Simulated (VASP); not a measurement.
MgCd3Se4, 8 atoms in the cell. It takes space group P-4m2 (No. 115, tetragonal). Conventional cell: a = 4.149 Å, b = 4.149 Å, c = 11.735 Å, α = 90.00°, β = 90.00°, γ = 90.00°. Mg (site symmetry -4m2) has 4 Se at 2.54 Å within 3.4 Å. Within 3.4 Å of Cd (site symmetry 2mm) lie 4 Se at 2.54 Å. Cd (site symmetry -4m2) has 4 Se at 2.54 Å within 3.4 Å. Within 3.4 Å of Se (site symmetry 2mm) lie 4 Cd at 2.54 Å. Within 3.4 Å of Se (site symmetry 2mm) lie 2 Mg at 2.54 Å and 2 Cd at 2.54 Å. 

```yaml
Program: VASP 6.6.1
Task: single point
Functional: PBE
Potentials_or_basis: VASP PAW PBE potentials, release 64 (Mg, Cd, Se)
Cutoff: 520 eV
k_mesh: 4 × 4 × 2
Occupations: gaussian, width 0.1 eV
Spin: no spin polarisation
Dipole_correction: no
Further_INCAR_settings: ALGO = Normal; EDIFF = 1e-07; NBANDS = 41
```

Potentials or basis: VASP PAW PBE potentials, release 64 (Mg, Cd, Se).

Run with:

```console
$ cat potpaw_PBE.64/Mg/POTCAR potpaw_PBE.64/Cd/POTCAR potpaw_PBE.64/Se/POTCAR > POTCAR
$ mpirun -np 1 vasp_std > vasp.out
```

Hardware: 1 thread of Intel(R) Xeon(R) Platinum 8375C CPU @ 2.90GHz (Ice Lake) (shared host).

Task: How long does it take, and how much memory?

Result: It took 87 s on 1 thread of Intel(R) Xeon(R) Platinum 8375C CPU @ 2.90GHz (Ice Lake), with other jobs on the host, peak memory 0.33 GiB. Counts: scf iterations 16, k points 12.
